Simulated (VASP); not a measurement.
A run of VASP 6.6.1 is set up as follows.

The input INCAR:

```
ALGO = Normal ; EDIFF = 1E-6
ENCUT = 600 ; GGA_COMPAT = F
ISIF = 2 ; ISMEAR = 0
LASPH = T ; LCHARG = F
LREAL = F ; LWAVE = F
NBANDS = 20 ; NELM = 120
PREC = Accurate ; SIGMA = 0.01
```

Contents of KPOINTS:

```
k-points
0
Gamma
  12 12 2
```

Contents of POSCAR:

```
Al2O3
1.0
    2.9953629176      0.0000000000      0.0000000000
   -1.4976814588      2.5940662034      0.0000000000
    0.0000000000      0.0000000000      9.6962038611
Al O
2 3
Direct
    0.0000000000      0.0000000000      0.1499900000
    0.0000000000      0.0000000000      0.8500100000
    0.3333333333      0.6666666667      0.2223200000
    0.6666666667      0.3333333333      0.0000000000
    0.3333333333      0.6666666667      0.7776800000
```

Potentials or basis: VASP PAW LDA potentials, release 64 (Al, O).

Command:

```bash
$ cat potpaw_LDA.64/Al/POTCAR potpaw_LDA.64/O/POTCAR > POTCAR
$ mpirun -np 1 vasp_std > vasp.out
```

(1) Predict the band gap on the k mesh.

(2) Predict the largest force.

## Answers

(1) 3.80 eV (least direct gap 3.99 eV).

(2) 1.562 eV/Å.

Caveat: forces of over 1 eV/Å act on the atoms, so gaps and moduli don't describe the material at rest.

Run time: the LDA single point behind this (5 atoms in its input) took 91 s of wall time on one MPI rank of Intel Xeon 8481C. The host was shared, so the time is rough.
